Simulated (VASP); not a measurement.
A run of VASP 6.6.1 is set up as follows.

File INCAR:

```
SYSTEM = Ti
PREC = Accurate ; ENCUT = 520
EDIFF = 1E-6 ; ISMEAR = 0
SIGMA = 0.15 ; LREAL = .False.
LASPH = .True. ; NELM = 150
ALGO = Normal ; ISIF = 2
LWAVE = .False. ; LCHARG = .False.
ISPIN = 2 ; MAGMOM = 0.75
LORBIT = 11 ; NUPDOWN = 0.75
LMAXMIX = 4 ; GGA = PE
NBANDS = 16
```

KPOINTS

```
regular mesh
0
Gamma
  20 20 20
  0 0 0
```

The input POSCAR:

```
Ti
1.0
    0.0000000000      2.0559779607      2.0559779607
    2.0559779607      0.0000000000      2.0559779607
    2.0559779607      2.0559779607      0.0000000000
Ti
1
Direct
    0.0000000000      0.0000000000      0.0000000000
```

Potentials or basis: VASP PAW PBE potentials, release 64 (Ti_sv).

Launch:

```sh
$ cat potpaw_PBE.64/Ti_sv/POTCAR > POTCAR
$ mpirun -np 1 vasp_std > vasp.out
```

(1) Estimate the pressure.

## Answers

(1) 1.3 GPa.

Caveat: the total moment is fixed, so each spin has its own Fermi level and the state may be an excited one.

The PBE single point behind this took 46 s on one MPI rank of Intel Xeon 6975P-C (Granite Rapids). The host was shared, so the time is rough.
